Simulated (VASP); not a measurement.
Set up this calculation in VASP 6.6.1, as the native input.

```yaml
Task: single point
Functional: PBEsol
Dispersion: D4
Potentials_or_basis: VASP PAW PBE potentials, release 64 (S, Mo_sv, Se)
Cutoff: 400 eV
k_mesh: 12 × 12 × 1
Occupations: gaussian, width 0.04 eV
Spin: no spin polarisation
Dipole_correction: yes
Further_INCAR_settings: ALGO = Normal; EDIFF = 1e-06; NBANDS = 20; NELMDL = -8
```

The structure of MoSeS lies in POSCAR:

```
MoSeS
1.0
    3.2289624375      0.0000000000      0.0000000000
   -1.6144812187      2.7963634987      0.0000000000
    0.0000000000      0.0000000000     26.0000000000
S Mo Se
1 1 1
Direct
    0.6666666667      0.3333333333      0.2987704875
    0.3333333333      0.6666666667      0.3569691314
    0.6666666667      0.3333333333      0.4216472284
```

One way to write it, as run:

INCAR

```
SYSTEM = MoSeS
  PREC = Accurate
  ENCUT = 400
  EDIFF = 1E-6
  ISMEAR = 0
  SIGMA = 0.04
  LREAL = .FALSE.
  LASPH = .TRUE.
  NELM = 120
  ALGO = Normal
  ISIF = 2
  LWAVE = .FALSE.
  LCHARG = .TRUE.
  LDIPOL = .TRUE.
  IDIPOL = 3
  DIPOL = 0.5 0.5 0.359
  GGA = PS
  IVDW = 13
  LELF = .TRUE.
  LVHAR = .TRUE.
  LVACPOTAV = .TRUE.
  NBANDS = 20
  GGA_COMPAT = .FALSE.
  NELMDL = -8
```

KPOINTS

```
Automatic mesh
0
G
  12 12 1
  0 0 0
```

Potentials or basis: VASP PAW PBE potentials, release 64 (S, Mo_sv, Se).

Command:

```bash
$ cat potpaw_PBE.64/S/POTCAR potpaw_PBE.64/Mo_sv/POTCAR potpaw_PBE.64/Se/POTCAR > POTCAR
$ mpirun -np 1 vasp_std > vasp.out
```

It gave:

```
Largest force              : 0.103 eV/Å
Band gap on the k mesh     : 1.57 eV (least direct gap 1.61 eV)
Dispersion energy per atom : -0.176 eV
```

Caveat: the PAW data sets were made with another functional, which shifts forces and pressure a little.

Wall time 89 s on 1 thread of AMD EPYC 9R45 96-Core Processor (Zen 5), on a shared host, peak memory 0.28 GiB.
